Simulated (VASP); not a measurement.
PbAu2, 6 atoms in the cell. The structure is cubic, space group Fd-3m (No. 227). Conventional cell: a = 7.964 Å, b = 7.964 Å, c = 7.964 Å, α = 90.00°, β = 90.00°, γ = 90.00°. Pb (site symmetry -43m) has 12 Au at 3.30 Å and 4 Pb at 3.45 Å within 4.3 Å. Within 3.7 Å of Au (site symmetry -3m) lie 6 Au at 2.82 Å and 6 Pb at 3.30 Å. 

| Item | Value |
| --- | --- |
| Program | VASP 6.6.1 |
| Task | single point |
| Functional | r2SCAN |
| Potentials or basis | VASP PAW PBE potentials, release 64 (Pb_d, Au) |
| Cutoff | 520 eV |
| k mesh | 8 × 8 × 8 |
| Occupations | gaussian, width 0.02 eV |
| Spin | no spin polarisation |
| Dipole correction | no |
| Further INCAR settings | ALGO = Normal; EDIFF = 1e-06; NBANDS = 45 |

Potentials or basis: VASP PAW PBE potentials, release 64 (Pb_d, Au).

The run is started by

```console
$ cat potpaw_PBE.64/Pb_d/POTCAR potpaw_PBE.64/Au/POTCAR > POTCAR
$ cp INCAR.step1 INCAR
$ mpirun -np 1 vasp_std > vasp.out
$ cp INCAR.step2 INCAR
$ mpirun -np 1 vasp_std > vasp.out
```

Hardware: 1 thread of Intel(R) Xeon(R) 6975P-C (Granite Rapids) (shared host).

Q: Estimate the wall time of this run.

A: It took 5.3 min on 1 thread of Intel(R) Xeon(R) 6975P-C (Granite Rapids), on a shared host, peak memory 0.37 GiB. Counts: k points 29.
